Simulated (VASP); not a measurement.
Wanted: the native input for a VASP 6.6.1 run.

```
Task                   : single point
Functional             : PBE
Potentials or basis    : VASP PAW PBE potentials, release 64 (Zr_sv, Al, N)
Cutoff                 : 520 eV
k mesh                 : 6 × 6 × 6
Occupations            : gaussian, width 0.1 eV
Spin                   : no spin polarisation
Dipole correction      : no
Further INCAR settings : ALGO = Normal; EDIFF = 1e-06; NBANDS = 40
```

The structure of Zr3AlN4 lies in POSCAR:

```
Zr3AlN4
1.0
   -2.3774107600      2.3774107600      4.7548215300
    2.3774107600     -2.3774107600      4.7548215300
    2.3774107600      2.3774107600     -4.7548215300
Zr Al N
3 1 4
Direct
    0.2500000000      0.7500000000      0.5000000000
    0.7500000000      0.2500000000      0.5000000000
    0.0000000000      0.0000000000      0.0000000000
    0.5000000000      0.5000000000      0.0000000000
    0.5000000000      0.0000000000      0.5000000000
    0.0000000000      0.5000000000      0.5000000000
    0.2500000000      0.2500000000      0.0000000000
    0.7500000000      0.7500000000      0.0000000000
```

The input as run:

INCAR

```
PREC     = Accurate       # precision mode
ENCUT    = 520            # plane-wave cutoff, eV
EDIFF    = 1E-6           # SCF threshold, eV
ISMEAR   = 0              # smearing method
SIGMA    = 0.1            # smearing width, eV
LREAL    = F              # projectors in reciprocal space
LASPH    = T              # aspherical terms in the spheres
NELM     = 80             # most SCF steps
ALGO     = Normal         # electronic algorithm
ISIF     = 2              # what is computed and relaxed
LWAVE    = F              # write WAVECAR
LCHARG   = F              # write CHGCAR
GGA      = PE             # functional
NBANDS   = 40             # bands
```

KPOINTS

```
Automatic mesh
0
Gamma
  6 6 6
```

Potentials or basis: VASP PAW PBE potentials, release 64 (Zr_sv, Al, N).

Run with:

```sh
$ cat potpaw_PBE.64/Zr_sv/POTCAR potpaw_PBE.64/Al/POTCAR potpaw_PBE.64/N/POTCAR > POTCAR
$ mpirun -np 1 vasp_std > vasp.out
```

It gave:

```
Pressure               : -23.9 GPa
Largest force          : 0.877 eV/Å
Band gap on the k mesh : zero (an odd number of electrons rules out a gap without spin polarisation)
```

Caveat: the cell stands under tension; an odd number of electrons without spin polarisation forces a metal; a magnetic or distorted state may lie lower.

Wall time 3.9 min on 1 thread of Intel(R) Xeon(R) Platinum 8259CL CPU @ 2.50GHz (Skylake/Cascade Lake) (shared host), peak memory 0.38 GiB.
